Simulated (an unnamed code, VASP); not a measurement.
# One calculation of TaSi2, two programs

```
Ta Si
1.0
     5.07644   -0.01352    0.02525
    -0.01352    5.43969    0.25305
     0.02525    0.25305    4.79087
Ta Si
3 6
Direct
  0.85426 0.32485 0.49614
  0.05196 0.06704 0.02285
  0.38033 0.01617 0.52214
  0.55440 0.28221 0.01472
  0.32366 0.52611 0.26550
  0.58339 0.79604 0.02576
  0.87845 0.81461 0.57878
  0.94063 0.57288 0.96881
  0.30604 0.52040 0.72699
```

Alike in both runs: task relaxation of cell and atoms; functional PBE; k mesh 3 × 3 × 3; occupations gaussian, width 0.1 eV; no spin polarisation.

```csv
,VASP,unnamed code
version,VASP 6.6.1,unnamed code
potentials or method,"VASP PAW PBE potentials, release 64 (Ta_sv_GW, Si)","scalar-relativistic, plane waves, PAW"
plane-wave cutoff (eV),500,420
valence electrons in the cell,63,63
```

The unnamed code gave:

- gap on the k mesh at the Fermi level, each at its own relaxed structure (eV): none
- relaxed volume (Å³/atom): 16.13
- relaxed length of the cell vector where the two differ most in proportion (Å): 5.046

What did VASP give for the same quantities?

gap on the k mesh at the Fermi level, each at its own relaxed structure (eV): none; relaxed volume (Å³/atom): 15.51; relaxed length of the cell vector where the two differ most in proportion (Å): 4.858.

A gap of «none» marks a metal or a gap that the smearing closes.

The k mesh is coarse, so the values compare programs but aren't converged. Spin-orbit coupling is off throughout.

Run times:

- unnamed code: 228 s of wall time on 2 threads of an Intel Xeon at 2.5 GHz (Skylake/Cascade Lake), started by `dft run input.yaml --threads 2 --pin off --max-ram 5120MiB --backend cpu --events-out ev --progress --plain --runs-dir out`.

Each time is that of a single run on a shared host, so it is rough. The unnamed code's time covers its whole relaxation, of 27 steps. The unnamed code was a development build. These times show the scale of the cost.
